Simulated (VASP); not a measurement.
# La2O (P-3m1) in VASP: single point with PBE

Aim: the single point of La2O with PBE.

Everything below comes from runs of VASP 6.6.1. Logs are shortened: lines on timing, memory, paths and dates and some standing lists are left out, and cuts for length are marked.

## 1. The cell of the first run

The structure is trigonal, space group P-3m1 (No. 164). Conventional cell: a = 3.826 Å, b = 3.826 Å, c = 19.106 Å, α = 90.00°, β = 90.00°, γ = 120.00°. La (site symmetry 3m) has 6 O at 2.42 to 2.67 Å within 3.2 Å. La (site symmetry 3m) has 1 O at 2.32 Å within 3.1 Å. Within 4.8 Å of La (site symmetry 3m) lie 12 La at 3.63 to 3.98 Å. O (site symmetry 3m) has 4 La at 2.32 to 2.42 Å within 3.1 Å. O (site symmetry -3m) has 6 La at 2.67 Å and 6 O at 3.32 Å within 3.5 Å.

## 2. Single point, PBE

INCAR

```
  PREC = Accurate
  ENCUT = 520
  EDIFF = 1E-6
  ISMEAR = 0
  SIGMA = 0.1
  LREAL = False
  LASPH = True
  NELM = 100
  ALGO = Normal
  ISIF = 2
  LWAVE = False
  LCHARG = False
  GGA = PE
  NBANDS = 52
```

KPOINTS

```
regular mesh
0
Gamma
  12 12 2
```

POSCAR

```
La2O
1.0
    3.8257974126      0.0000000000      0.0000000000
   -1.9128987063      3.3132377490      0.0000000000
    0.0000000000      0.0000000000     19.1060759904
La O
6 3
Direct
    0.3333333333      0.6666666667      0.0787046066
    0.6666666667      0.3333333333      0.2513275164
    0.6666666667      0.3333333333      0.9212953934
    0.3333333333      0.6666666667      0.7486724836
    0.3333333333      0.6666666667      0.4246012219
    0.6666666667      0.3333333333      0.5753987781
    0.6666666667      0.3333333333      0.1298835787
    0.3333333333      0.6666666667      0.8701164213
    0.0000000000      0.0000000000      0.0000000000
```

Potentials or basis: VASP PAW PBE potentials, release 64 (La, O).

The run is started by

```sh
$ cat potpaw_PBE.64/La/POTCAR potpaw_PBE.64/O/POTCAR > POTCAR
$ mpirun -np 1 vasp_std > vasp.out
```

OUTCAR:

```text
PREC = Accurate
   ENCUT = 520
   EDIFF = 1E-6
   ISMEAR = 0
   LREAL = False
   LASPH = True
   NELM = 100
   ISIF = 2
   GGA = PE

 ion  position               nearest neighbor table
   1  0.333  0.667  0.079-   7 2.42   7 2.42   7 2.42   9 2.67   9 2.67   9 2.67
   2  0.667  0.333  0.251-   7 2.32
   3  0.667  0.333  0.921-   8 2.42   8 2.42   8 2.42   9 2.67   9 2.67   9 2.67
   4  0.333  0.667  0.749-   8 2.32
   5  0.333  0.667  0.425-   6 3.63   6 3.63   6 3.63
   6  0.667  0.333  0.575-   5 3.63   5 3.63   5 3.63
   7  0.667  0.333  0.130-   2 2.32   1 2.42   1 2.42   1 2.42
   8  0.333  0.667  0.870-   4 2.32   3 2.42   3 2.42   3 2.42
   9  0.000  0.000  0.000-   1 2.67   3 2.67   1 2.67   3 2.67   3 2.67   1 2.67

  LATTYP: Found a hexagonal cell.
 ALAT       =     3.8257974126
 C/A-ratio  =     4.9940114256

  Lattice vectors:

 A1 = (   3.8257974126,   0.0000000000,   0.0000000000)
 A2 = (  -1.9128987063,   3.3132377490,   0.0000000000)
 A3 = (   0.0000000000,   0.0000000000,  19.1060759904)

Analysis of symmetry for initial positions (statically):
=====================================================================
 Subroutine PRICEL returns:
 Original cell was already a primitive cell.

 Routine SETGRP: Setting up the symmetry group for a
 hexagonal supercell.

 Subroutine GETGRP returns: Found 12 space group operations
 (whereof 12 operations were pure point group operations)
 out of a pool of 24 trial point group operations.

The static configuration has the point symmetry D_3d.

Analysis of symmetry for dynamics (positions and initial velocities):
=====================================================================
 Subroutine PRICEL returns:
 Original cell was already a primitive cell.

 Routine SETGRP: Setting up the symmetry group for a
 hexagonal supercell.

 Subroutine GETGRP returns: Found 12 space group operations
 (whereof 12 operations were pure point group operations)
 out of a pool of 24 trial point group operations.

The dynamic configuration has the point symmetry D_3d.

 Subroutine INISYM returns: Found 12 space group operations
 (whereof 12 operations are pure point group operations),
 and found     1 'primitive' translations

----------------------------------------------------------------------------------------
[... 111 lines left out ...]
   IBRION =     -1    ionic relax: 0-MD 1-quasi-New 2-CG
   NFREE  =      0    steps in history (QN), initial steepest desc. (CG)
   ISIF   =      2    stress and relaxation
   ISYM   =      2    0-nonsym 1-usesym 2-fastsym
   POTIM  = 0.5000    time-step for ionic-motion
   TEBEG  =    0.0;   TEEND  =   0.0 temperature during run
   PSTRESS=    0.0 pullay stress
   NELECT =      84.0000    total number of electrons
   NUPDOWN=      -1.0000    fix difference up-down
   EMIN   =  10.00;   EMAX   =-10.00  energy-range for DOS
   EFERMI =   0.00;   METHOD = LEGACY
   ISMEAR =     0;   SIGMA  =   0.10  broadening in eV -4-tet -1-fermi 0-gaus
   EFERMI_NEDOS =   21; number of points for ismear=-14 and -15
   IALGO  =     38    algorithm
   IMIX   =      4    mixing-type and parameters
     AMIX     =   0.40;   BMIX     =  1.00
     AMIX_MAG =   1.60;   BMIX_MAG =  1.00
  volume/ion in A,a.u.               =      26.91       181.59
  Fermi-wavevector in a.u.,A,eV,Ry     =   1.150233  2.173626 18.001004  1.323036
  Thomas-Fermi vector in A             =   2.286898
   LORBIT       =      0    0 simple, 1 ext, 2 COOP (PROOUT), +10 PAW based schemes
   GGA     = PE    functional components
   LHFCALC =     F    Hartree Fock is set to
   AEXX    =    0.0000 exact exchange contribution
   IVDW    =     0    specifies the selected vdW correction
   LEPSILON=     F    determine dielectric tensor
   LRPA    =     F    only Hartree local field effects (RPA)
 non-spin polarized calculation
 Gauss-broadening in eV      SIGMA  =   0.10
  energy-cutoff  :      520.00
  volume of cell :      242.18
 maximum number of plane-waves:      6556
   NGX = 15   NGY = 15   NGZ = 71

 number of electron      84.0000011 magnetization

 Free energy of the ion-electron system (eV)
  ---------------------------------------------------
  ext. energy  EPLUGINS =         0.00000000
  ---------------------------------------------------
  free energy    TOTEN  =       -60.66663863 eV

  energy without entropy =      -60.62234811  energy(sigma->0) =      -60.64449337

 E-fermi :   7.9827     XC(G=0):  -9.6663

 val. band max:        7.9757446648   @ k =   0.0833   0.0833   0.0000
 cond. band min:       7.9891582652   @ k =   0.3333   0.2500   0.0000
 fundamental gap:      0.0134136005
 Fermi energy:         7.9827140582

 k-point     1 :       0.0000    0.0000    0.0000
  band No.  band energies     occupation
      1     -25.2807      2.00000
      2     -25.1593      2.00000
      3     -24.9555      2.00000
      4     -24.9373      2.00000
      5     -24.9077      2.00000
      6     -24.7858      2.00000
[... 1309 lines left out ...]
     51       9.3830      0.00000
     52       9.4468      0.00000

 [... further k-points ...]

------------------------ aborting loop because EDIFF is reached ----------------------------------------

  FORCE on cell =-STRESS in cart. coord.  units (eV):
  Direction    XX          YY          ZZ          XY          YZ          ZX
  --------------------------------------------------------------------------------------
  -------------------------------------------------------------------------------------
  Total       -0.1132899     -0.1132899     -0.1097221      0.0000000      0.0000000      0.0000000
  in kB       -0.7494727     -0.7494727     -0.7258698      0.0000000      0.0000000      0.0000000
  external PRESSURE =      -0.7416051 kB  Pullay stress =       0.0000000 kB

 VOLUME and BASIS-vectors are now :
 -----------------------------------------------------------------------------
  energy-cutoff  :      520.00
  volume of cell :      242.18
      direct lattice vectors                 reciprocal lattice vectors
     3.825797413  0.000000000  0.000000000     0.261383417  0.150909786  0.000000000
    -1.912898706  3.313237749  0.000000000     0.000000000  0.301819572  0.000000000
     0.000000000  0.000000000 19.106075990     0.000000000  0.000000000  0.052339371

 POSITION                                       TOTAL-FORCE (eV/Angst)
 -----------------------------------------------------------------------------------
     -0.00000      2.20883      1.50374        -0.000000      0.000000      0.007847
      1.91290      1.10441      4.80188        -0.000000     -0.000000     -0.011697
      1.91290      1.10441     17.60234        -0.000000     -0.000000     -0.007847
     -0.00000      2.20883     14.30419         0.000000      0.000000      0.011697
     -0.00000      2.20883      8.11246         0.000000     -0.000000     -0.004826
      1.91290      1.10441     10.99361        -0.000000      0.000000      0.004826
      1.91290      1.10441      2.48157         0.000000     -0.000000     -0.007923
     -0.00000      2.20883     16.62451         0.000000      0.000000      0.007923
      0.00000      0.00000      0.00000        -0.000000      0.000000      0.000000
 -----------------------------------------------------------------------------------
    total drift:                                0.000000     -0.000000     -0.000000

  FREE ENERGIE OF THE ION-ELECTRON SYSTEM (eV)
  ---------------------------------------------------
  free  energy   TOTEN  =       -60.6666386303 eV

  energy  without entropy=      -60.6223481090  energy(sigma->0) =      -60.64449337
```

OSZICAR:

```text
N       E                     dE             d eps       ncg     rms          rms(c)
DAV:   1     0.120343499691E+04    0.12034E+04   -0.28662E+04  3960   0.229E+03
DAV:   2     0.377447380625E+03   -0.82599E+03   -0.80138E+03  5576   0.458E+02
DAV:   3     0.290332106996E+02   -0.34841E+03   -0.34233E+03  6784   0.302E+02
DAV:   4    -0.562402289851E+02   -0.85273E+02   -0.83959E+02  7372   0.163E+02
[... 10 lines left out ...]
DAV:  15    -0.606666475784E+02   -0.94737E-04   -0.67536E-04  7400   0.158E-01    0.575E-02
DAV:  16    -0.606666423084E+02    0.52700E-05   -0.36649E-04  7032   0.127E-01    0.167E-02
DAV:  17    -0.606666411664E+02    0.11420E-05   -0.93272E-05  7144   0.523E-02    0.109E-02
DAV:  18    -0.606666387695E+02    0.23969E-05   -0.14574E-05  6528   0.323E-02    0.610E-03
DAV:  19    -0.606666386303E+02    0.13911E-06   -0.85323E-06  4736   0.149E-02
   1 F= -.60666639E+02 E0= -.60644493E+02  d E =-.442905E-01
```

stdout:

```text
POSCAR found type information on POSCAR LaO
 POSCAR found :  2 types and       9 ions
 scaLAPACK will be used
 LDA part: xc-table for (Slater+PW92), standard interpolation
 POSCAR, INCAR and KPOINTS ok, starting setup
 FFT: planning ... GRIDC
 FFT: planning ... GRID_SOFT
 FFT: planning ... GRID
 WAVECAR not read
 entering main loop
```

It took 8.5 min on 1 thread of Intel Xeon 6975P-C (Granite Rapids), shared host; peak memory 0.55 GiB.

What came out:

* Free energy: -60.6666 eV
* Pressure: -0.1 GPa
* Largest force: 0.012 eV/Å
* Band gap on the k mesh: zero (bands 42 and 43 overlap by 1.00 eV)

Forces in eV/Å, atoms in the order of the input:
```
La   0.000  0.000  0.008
La   0.000  0.000 -0.012
La   0.000  0.000 -0.008
La   0.000  0.000  0.012
La   0.000  0.000 -0.005
La   0.000  0.000  0.005
O    0.000  0.000 -0.008
O    0.000  0.000  0.008
O    0.000  0.000  0.000
```

Caveat: spin-orbit coupling is left out, which moves the levels of the heavy elements.
